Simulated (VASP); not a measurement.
# YN (Fm-3m) in VASP: band structure with PBE

Aim: the band structure of YN with PBE.

All numbers are computed with VASP 6.6.1; they aren't measurements. Logs are shortened: lines on timing, memory, paths and dates and some standing lists are left out, and cuts for length are marked.

**1. The cell of the first run**

Symmetry: Fm-3m, No. 225, cubic system. Conventional cell: a = 4.877 Å, b = 4.877 Å, c = 4.877 Å, α = 90.00°, β = 90.00°, γ = 90.00°. Within 3.2 Å of Y (site symmetry m-3m) lie 6 N at 2.44 Å. N (site symmetry m-3m) has 6 Y at 2.44 Å within 3.2 Å.

**2. Band structure, PBE**

INCAR

```
GGA = PE ; ISMEAR = 0
SIGMA = 0.03 ; LWAVE = F
LCHARG = F ; NBANDS = 30
PREC = Accurate ; LASPH = T
LREAL = F ; ALGO = Normal
EDIFF = 1E-6 ; NELM = 120
GGA_COMPAT = F ; ENCUT = 640
EFERMI = MIDGAP ; LMAXMIX = 4
```

KPOINTS

```
Automatic mesh
0
Gamma
  12 12 12
  0 0 0
```

KPOINTS_OPT

```
path GXWKGLUWLK,UX
32
line-mode
reciprocal
 0.0000000000  0.0000000000  0.0000000000  G
 0.5000000000  0.0000000000  0.5000000000  X

 0.5000000000  0.0000000000  0.5000000000  X
 0.5000000000  0.2500000000  0.7500000000  W

 0.5000000000  0.2500000000  0.7500000000  W
 0.3750000000  0.3750000000  0.7500000000  K

 0.3750000000  0.3750000000  0.7500000000  K
 0.0000000000  0.0000000000  0.0000000000  G

 0.0000000000  0.0000000000  0.0000000000  G
 0.5000000000  0.5000000000  0.5000000000  L

 0.5000000000  0.5000000000  0.5000000000  L
 0.6250000000  0.2500000000  0.6250000000  U

 0.6250000000  0.2500000000  0.6250000000  U
 0.5000000000  0.2500000000  0.7500000000  W

 0.5000000000  0.2500000000  0.7500000000  W
 0.5000000000  0.5000000000  0.5000000000  L

 0.5000000000  0.5000000000  0.5000000000  L
 0.3750000000  0.3750000000  0.7500000000  K

 0.6250000000  0.2500000000  0.6250000000  U
 0.5000000000  0.0000000000  0.5000000000  X
```

POSCAR

```
YN
1.0
    0.0000000000      2.4385000000      2.4385000000
    2.4385000000      0.0000000000      2.4385000000
    2.4385000000      2.4385000000      0.0000000000
Y N
1 1
Direct
    0.0000000000      0.0000000000      0.0000000000
    0.5000000000      0.5000000000      0.5000000000
```

Potentials or basis: VASP PAW PBE potentials, release 64 (Y_sv, N).

Launch:

```bash
$ cat potpaw_PBE.64/Y_sv/POTCAR potpaw_PBE.64/N/POTCAR > POTCAR
$ mpirun -np 1 vasp_std > vasp.out
```

OUTCAR:

```text
GGA = PE
   ISMEAR = 0
   PREC = Accurate
   LASPH = T
   LREAL = F
   EDIFF = 1E-6
   NELM = 120
   ENCUT = 640
   EFERMI = MIDGAP

 ion  position               nearest neighbor table
   1  0.000  0.000  0.000-   2 2.44   2 2.44   2 2.44   2 2.44   2 2.44   2 2.44
   2  0.500  0.500  0.500-   1 2.44   1 2.44   1 2.44   1 2.44   1 2.44   1 2.44

  LATTYP: Found a face centered cubic cell.
 ALAT       =     4.8770000000

  Lattice vectors:

 A1 = (   0.0000000000,   2.4385000000,   2.4385000000)
 A2 = (   2.4385000000,   0.0000000000,   2.4385000000)
 A3 = (   2.4385000000,   2.4385000000,   0.0000000000)

Analysis of symmetry for initial positions (statically):
=====================================================================
 Subroutine PRICEL returns:
 Original cell was already a primitive cell.

 Routine SETGRP: Setting up the symmetry group for a
 face centered cubic supercell.

 Subroutine GETGRP returns: Found 48 space group operations
 (whereof 48 operations were pure point group operations)
 out of a pool of 48 trial point group operations.

The static configuration has the point symmetry O_h .

Analysis of symmetry for dynamics (positions and initial velocities):
=====================================================================
 Subroutine PRICEL returns:
 Original cell was already a primitive cell.

 Routine SETGRP: Setting up the symmetry group for a
 face centered cubic supercell.

 Subroutine GETGRP returns: Found 48 space group operations
 (whereof 48 operations were pure point group operations)
 out of a pool of 48 trial point group operations.

The dynamic configuration has the point symmetry O_h .

 Subroutine INISYM returns: Found 48 space group operations
 (whereof 48 operations are pure point group operations),
 and found     1 'primitive' translations

----------------------------------------------------------------------------------------

                                     Primitive cell

  volume of cell :      29.0000

  direct lattice vectors                    reciprocal lattice vectors
     0.000000000  2.438500000  2.438500000    -0.205044084  0.205044084  0.205044084
     2.438500000  0.000000000  2.438500000     0.205044084 -0.205044084  0.205044084
     2.438500000  2.438500000  0.000000000     0.205044084  0.205044084 -0.205044084

  length of vectors
     3.448559772  3.448559772  3.448559772     0.355146772  0.355146772  0.355146772

  position of ions in fractional coordinates (direct lattice)
     0.000000000  0.000000000  0.000000000
     0.500000000  0.500000000  0.500000000

  ion indices of the primitive-cell ions
   primitive index   ion index
                 1           1
                 2           2

----------------------------------------------------------------------------------------

 KPOINTS: Automatic mesh

Automatic generation of k-mesh.
 Grid dimensions read from file:
 generate k-points for:   12   12   12

 Generating k-lattice:

  Cartesian coordinates                     Fractional coordinates (reciprocal lattice)
    -0.017087007  0.017087007  0.017087007     0.083333333  0.000000000  0.000000000
     0.017087007 -0.017087007  0.017087007     0.000000000  0.083333333  0.000000000
     0.017087007  0.017087007 -0.017087007     0.000000000  0.000000000  0.083333333

  Length of vectors
     0.029595564  0.029595564  0.029595564

  Shift w.r.t. Gamma in fractional coordinates (k-lattice)
     0.000000000  0.000000000  0.000000000

 Subroutine IBZKPT returns following result:
 ===========================================

 Found     72 irreducible k-points:

 Following reciprocal coordinates:
            Coordinates               Weight
  0.000000  0.000000  0.000000      1.000000
  0.083333  0.000000  0.000000      8.000000
  0.166667  0.000000  0.000000      8.000000
  0.250000  0.000000  0.000000      8.000000
  0.333333  0.000000  0.000000      8.000000
  0.416667  0.000000  0.000000      8.000000
[... 16 lines left out ...]
  0.500000  0.166667  0.000000     24.000000
 -0.416667  0.166667  0.000000     24.000000
 [... further k-points ...]
   k-points           NKPTS =     72   k-points in BZ     NKDIM =     72   number of bands    NBANDS=     30
   number of dos      NEDOS =    301   number of ions     NIONS =      2
   total plane-waves  NPLWV =  21952
   dimension x,y,z NGX =    28 NGY =   28 NGZ =   28
   dimension x,y,z NGXF=    56 NGYF=   56 NGZF=   56
   ions per type =               1   1
   NGX,Y,Z   is equivalent  to a cutoff of  13.50, 13.50, 13.50 a.u.
   NGXF,Y,Z  is equivalent  to a cutoff of  27.00, 27.00, 27.00 a.u.
 SYSTEM =  unknown system
   PREC   = accura    normal or accurate (medium, high low for compatibility)
   ISTART =      0    job   : 0-new  1-cont  2-samecut
   ICHARG =      2    charge: 1-file 2-atom 10-const
   ISPIN  =      1    spin polarized calculation?
   LNONCOLLINEAR =      F non collinear calculations
   LSORBIT =      F    spin-orbit coupling
   LASPH  =      T    aspherical Exc in radial PAW
   ENCUT  =  640.0 eV  47.04 Ry    6.86 a.u.   7.11  7.11  7.11*2*pi/ulx,y,z
   NELM   =    120;   NELMIN=  2; NELMDL= -5     # of ELM steps
   EDIFF  = 0.1E-05   stopping-criterion for ELM
   LREAL  =      F    real-space projection
   EDIFFG = 0.1E-04   stopping-criterion for IOM
   NSW    =      0    number of steps for IOM
   IBRION =     -1    ionic relax: 0-MD 1-quasi-New 2-CG
   NFREE  =      0    steps in history (QN), initial steepest desc. (CG)
   ISIF   =      2    stress and relaxation
   ISYM   =      2    0-nonsym 1-usesym 2-fastsym
   POTIM  = 0.5000    time-step for ionic-motion
   TEBEG  =    0.0;   TEEND  =   0.0 temperature during run

   SCALEE = 1.0000    scale energy and forces
   PSTRESS=    0.0 pullay stress
   NELECT =      16.0000    total number of electrons
   NUPDOWN=      -1.0000    fix difference up-down
   EMIN   =  10.00;   EMAX   =-10.00  energy-range for DOS
   EFERMI =   0.00;   METHOD = MIDGAP
   ISMEAR =     0;   SIGMA  =   0.03  broadening in eV -4-tet -1-fermi 0-gaus
   EFERMI_NEDOS =   21; number of points for ismear=-14 and -15
   IALGO  =     38    algorithm
   IMIX   =      4    mixing-type and parameters
     AMIX     =   0.40;   BMIX     =  1.00
     AMIX_MAG =   1.60;   BMIX_MAG =  1.00
  volume/ion in A,a.u.               =      14.50        97.85
  Fermi-wavevector in a.u.,A,eV,Ry     =   1.342710  2.537353 24.529520  1.802869
  Thomas-Fermi vector in A             =   2.470842
   LORBIT       =      0    0 simple, 1 ext, 2 COOP (PROOUT), +10 PAW based schemes
   GGA     = PE    functional components
   LHFCALC =     F    Hartree Fock is set to
   AEXX    =    0.0000 exact exchange contribution
   IVDW    =     0    specifies the selected vdW correction
   LEPSILON=     F    determine dielectric tensor
   LRPA    =     F    only Hartree local field effects (RPA)

   CSHIFT  =0.1000    complex shift for real part using Kramers Kronig

   OMEGAMAX=  -1.0    maximum frequency
 non-spin polarized calculation
 Gauss-broadening in eV      SIGMA  =   0.03
  energy-cutoff  :      640.00
  volume of cell :       29.00
 maximum number of plane-waves:      1090
   NGX = 15   NGY = 15   NGZ = 15

 number of electron      16.0000002 magnetization

 Free energy of the ion-electron system (eV)
  ---------------------------------------------------
  ext. energy  EPLUGINS =         0.00000000
  ---------------------------------------------------
  free energy    TOTEN  =       -18.22789275 eV

  energy without entropy =      -18.22789274  energy(sigma->0) =      -18.22789275

 E-fermi :   4.2846     XC(G=0): -11.2823

 val. band max:        4.1956288903   @ k =   0.0000   0.0000   0.0000
 cond. band min:       4.3734923822   @ k =   0.5000   0.5000   0.0000
 fundamental gap:      0.1778634919
 Fermi energy:         4.2845606363

 k-point     1 :       0.0000    0.0000    0.0000
  band No.  band energies     occupation
      1     -36.6012      2.00000
      2     -16.2384      2.00000
      3     -16.2384      2.00000
      4     -16.2384      2.00000
      5      -8.7376      2.00000
      6       4.1956      1.99997
[... 12 lines left out ...]
     19      28.7332      0.00000
     20      28.7332      0.00000

 k-point     2 :       0.0833    0.0000    0.0000
  band No.  band energies     occupation
      1     -36.5931      2.00000
      2     -16.3283      2.00000
      3     -16.2442      2.00000
      4     -16.2442      2.00000
      5      -8.6123      2.00000
      6       3.7409      2.00000
[... 12 lines left out ...]
     19      29.1702      0.00000
     20      29.1702      0.00000

 k-point     3 :       0.1667    0.0000    0.0000
  band No.  band energies     occupation
      1     -36.5707      2.00000
      2     -16.5624      2.00000
      3     -16.2600      2.00000
      4     -16.2600      2.00000
      5      -8.2780      2.00000
      6       2.7775      2.00000
[... 12 lines left out ...]
     19      29.3398      0.00000
     20      29.6322      0.00000

 k-point     4 :       0.2500    0.0000    0.0000
  band No.  band energies     occupation
      1     -36.5400      2.00000
      2     -16.8590      2.00000
      3     -16.2814      2.00000
      4     -16.2814      2.00000
      5      -7.8326      2.00000
      6       1.7557      2.00000
[... 12 lines left out ...]
     19      28.2741      0.00000
     20      28.9714      0.00000

 k-point     5 :       0.3333    0.0000    0.0000
  band No.  band energies     occupation
      1     -36.5090      2.00000
      2     -17.1342      2.00000
      3     -16.3027      2.00000
      4     -16.3027      2.00000
      5      -7.3904      2.00000
      6       0.8883      2.00000
[... 12 lines left out ...]
     19      27.0325      0.00000
     20      28.0760      0.00000
[... 353 lines left out ...]
      6       1.3415      2.00000
[... 12 lines left out ...]
     19      26.5139      0.00000
     20      27.5978      0.00000

 k-point    22 :       0.4167    0.1667    0.0000
  band No.  band energies     occupation
      1     -36.4841      2.00000
      2     -17.1351      2.00000
      3     -16.4292      2.00000
      4     -16.3962      2.00000
      5      -7.4783      2.00000
      6       1.0341      2.00000
[... 12 lines left out ...]
     19      25.8932      0.00000
     20      27.2687      0.00000

 k-point    23 :       0.5000    0.1667    0.0000
  band No.  band energies     occupation
      1     -36.4681      2.00000
      2     -17.2490      2.00000
      3     -16.4787      2.00000
      4     -16.3872      2.00000
      5      -7.2940      2.00000
      6       0.7722      2.00000
[... 12 lines left out ...]
     19      26.0443      0.00000
     20      27.0363      0.00000

 k-point    24 :      -0.4167    0.1667    0.0000
  band No.  band energies     occupation
      1     -36.4660      2.00000
      2     -17.2636      2.00000
      3     -16.5148      2.00000
      4     -16.3614      2.00000
      5      -7.2255      2.00000
      6       0.6435      2.00000
[... 12 lines left out ...]
     19      26.1574      0.00000
     20      26.7773      0.00000

 [... further k-points ...]

 [bands above 20 left out]

------------------------ aborting loop because EDIFF is reached ----------------------------------------

  FORCE on cell =-STRESS in cart. coord.  units (eV):
  Direction    XX          YY          ZZ          XY          YZ          ZX
  --------------------------------------------------------------------------------------
  -------------------------------------------------------------------------------------
  Total        0.4745831      0.4745831      0.4745831      0.0000000      0.0000000      0.0000000
  in kB       26.2195076     26.2195076     26.2195076      0.0000000      0.0000000      0.0000000
  external PRESSURE =      26.2195076 kB  Pullay stress =       0.0000000 kB

 VOLUME and BASIS-vectors are now :
 -----------------------------------------------------------------------------
  energy-cutoff  :      640.00
  volume of cell :       29.00
      direct lattice vectors                 reciprocal lattice vectors
     0.000000000  2.438500000  2.438500000    -0.205044084  0.205044084  0.205044084
     2.438500000  0.000000000  2.438500000     0.205044084 -0.205044084  0.205044084
     2.438500000  2.438500000  0.000000000     0.205044084  0.205044084 -0.205044084

 POSITION                                       TOTAL-FORCE (eV/Angst)
 -----------------------------------------------------------------------------------
      0.00000      0.00000      0.00000        -0.000000      0.000000     -0.000000
      2.43850      2.43850      2.43850         0.000000     -0.000000      0.000000
 -----------------------------------------------------------------------------------
    total drift:                                0.000000      0.000000      0.000000

  FREE ENERGIE OF THE ION-ELECTRON SYSTEM (eV)
  ---------------------------------------------------
  free  energy   TOTEN  =       -18.2278927504 eV

  energy  without entropy=      -18.2278927414  energy(sigma->0) =      -18.22789275
```

Run time: 2 min. Hardware: 1 thread of AMD EPYC 9R45 (Zen 5), shared host; peak memory 0.23 GiB.

What came out:

```
Free energy             : -18.2279 eV
Pressure                : 2.6 GPa
Band gap on the k mesh  : 0.18 eV (least direct gap 0.56 eV)
Band gap along the path : 0.18 eV (least direct gap 0.56 eV)
```

Levels at the corners of the path, in eV from the valence-band top:
| point | band 6 | band 7 | band 8 | band 9 | band 10 | band 11 |
| --- | --- | --- | --- | --- | --- | --- |
| Γ | 0.00 | 0.00 | 0.00 | 3.15 | 3.15 | 3.15 |
| X | -1.48 | -0.38 | -0.38 | 0.18 | 6.90 | 7.30 |
| X | -1.48 | -0.38 | -0.38 | 0.18 | 6.90 | 7.30 |
| W | -2.16 | -1.54 | -1.54 | 4.02 | 4.02 | 7.37 |
| W | -2.16 | -1.54 | -1.54 | 4.02 | 4.02 | 7.37 |
| K | -2.20 | -1.58 | -1.31 | 2.46 | 6.30 | 7.09 |
| K | -2.20 | -1.58 | -1.31 | 2.46 | 6.30 | 7.09 |
| Γ | 0.00 | 0.00 | 0.00 | 3.15 | 3.15 | 3.15 |
| Γ | 0.00 | 0.00 | 0.00 | 3.15 | 3.15 | 3.15 |
| L | -4.10 | -2.26 | -2.26 | 5.74 | 6.42 | 6.42 |
| L | -4.10 | -2.26 | -2.26 | 5.74 | 6.42 | 6.42 |
| U | -2.20 | -1.58 | -1.31 | 2.46 | 6.30 | 7.09 |
| U | -2.20 | -1.58 | -1.31 | 2.46 | 6.30 | 7.09 |
| W | -2.16 | -1.54 | -1.54 | 4.02 | 4.02 | 7.37 |
| W | -2.16 | -1.54 | -1.54 | 4.02 | 4.02 | 7.37 |
| L | -4.10 | -2.26 | -2.26 | 5.74 | 6.42 | 6.42 |
| L | -4.10 | -2.26 | -2.26 | 5.74 | 6.42 | 6.42 |
| K | -2.20 | -1.58 | -1.31 | 2.46 | 6.30 | 7.09 |
| U | -2.20 | -1.58 | -1.31 | 2.46 | 6.30 | 7.09 |
| X | -1.48 | -0.38 | -0.38 | 0.18 | 6.90 | 7.30 |
